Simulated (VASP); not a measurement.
Input of a VASP 6.6.1 run:

The input INCAR:

```
PREC     = Accurate       # precision mode
ENCUT    = 500            # plane-wave cutoff, eV
EDIFF    = 1E-6           # SCF threshold, eV
ISMEAR   = 0              # smearing method
SIGMA    = 0.1            # smearing width, eV
LREAL    = F              # projectors in reciprocal space
LASPH    = T              # aspherical terms in the spheres
NELM     = 120            # most SCF steps
ALGO     = Normal         # electronic algorithm
ISIF     = 2              # what is computed and relaxed
LWAVE    = F              # write WAVECAR
LCHARG   = F              # write CHGCAR
GGA      = PS             # functional
NBANDS   = 18             # bands
GGA_COMPAT= F
```

The input KPOINTS:

```
regular mesh
0
Gamma
  9 9 4
```

POSCAR

```
Ta
1.0
    2.8594339096      0.0000000000      0.0000000000
   -1.4297169548      2.4763424061      0.0000000000
    0.0000000000      0.0000000000      5.1211447262
Ta
2
Direct
    0.3333333333      0.6666666667      0.2500000000
    0.6666666667      0.3333333333      0.7500000000
```

Potentials or basis: VASP PAW PBE potentials, release 64 (Ta_pv).

Run with:

```sh
$ cat potpaw_PBE.64/Ta_pv/POTCAR > POTCAR
$ mpirun -np 1 vasp_std > vasp.out
```

Task: What does it give for the pressure?

Result: 0.0 GPa.

Task: Predict the band gap on the k mesh.

Result: Zero (bands 11 and 12 overlap by 2.13 eV).

Stress tensor (GPa, compression positive):
```
-0.02  0.00  0.00
 0.00 -0.02  0.00
 0.00  0.00  0.17
```

Caveat: the PAW data sets were made with another functional, which shifts forces and pressure a little; spin-orbit coupling is left out, which moves the levels of the heavy elements.

Cost: the PBEsol single point behind this (2 atoms in its input) took 18 s of wall time on one MPI rank of Intel Xeon 8481C. The host was shared with other jobs, which can slow a run.
